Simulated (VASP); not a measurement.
Set up this calculation in VASP 6.6.1, as the native input.

* Task: relaxation of cell and atoms
* Functional: PBE
* Potentials or basis: VASP PAW PBE potentials, release 64 (Si, B)
* Cutoff: 500 eV
* k mesh: 5 × 5 × 6
* Occupations: gaussian, width 0.2 eV
* Spin: no spin polarisation
* Dipole correction: no
* Further INCAR settings: ALGO = Normal; EDIFF = 1e-07; IBRION = 2; EDIFFG = -0.08; NSW = 36; ISIF = 3

The structure of Si3B lies in POSCAR:

```
Si3B
1.0
    4.8290600600      0.0000000000      0.0000000000
   -2.4145300300      4.1820886900      0.0000000000
    0.0000000000      0.0000000000      3.2341413800
Si B
3 1
Direct
    0.4753772200      0.0000000000      0.0000000000
    0.0000000000      0.4753772200      0.0000000000
    0.5246227800      0.5246227800      0.0000000000
    0.0000000000      0.0000000000      0.0000000000
```

The cell was generated, and may not be a known phase.

These files were run (other wordings do the same):

INCAR

```
SYSTEM = Si3B
ALGO = Normal
EDIFF = 1E-7
EDIFFG = -0.08
ENCUT = 500
GGA = PE
GGA_COMPAT = .FALSE.
IBRION = 2
ISIF = 3
ISMEAR = 0
LASPH = .TRUE.
LCHARG = .FALSE.
LREAL = .FALSE.
LWAVE = .FALSE.
NELM = 120
NELMIN = 4
NSW = 36
PREC = Accurate
SIGMA = 0.2
```

KPOINTS

```
k-points
0
G
  5 5 6
  0 0 0
```

Potentials or basis: VASP PAW PBE potentials, release 64 (Si, B).

Launch:

```sh
$ cat potpaw_PBE.64/Si/POTCAR potpaw_PBE.64/B/POTCAR > POTCAR
$ mpirun -np 1 vasp_std > vasp.out
```

Results of the run:

The relaxed volume is 13.57 Å³/atom. The relaxed cell is a = 5.028 Å, b = 5.028 Å, c = 2.479 Å, α = 90.00°, β = 90.00°, γ = 120.00°. The space group after relaxing (to 0.1 Å) is P-62m (No. 189) and the energy gained by relaxing is 553.4 meV/atom. The ionic steps are 23, the pressure after relaxing is -0.4 GPa and the largest force after relaxing is 0.009 eV/Å.

Caveat: the volume moved by over 15 % at a fixed basis, so the end points are rough; the highest band is partly filled, so the run has too few bands.

Wall time 2 min on 1 thread of Intel Xeon 8481C (shared host), peak memory 0.18 GiB.
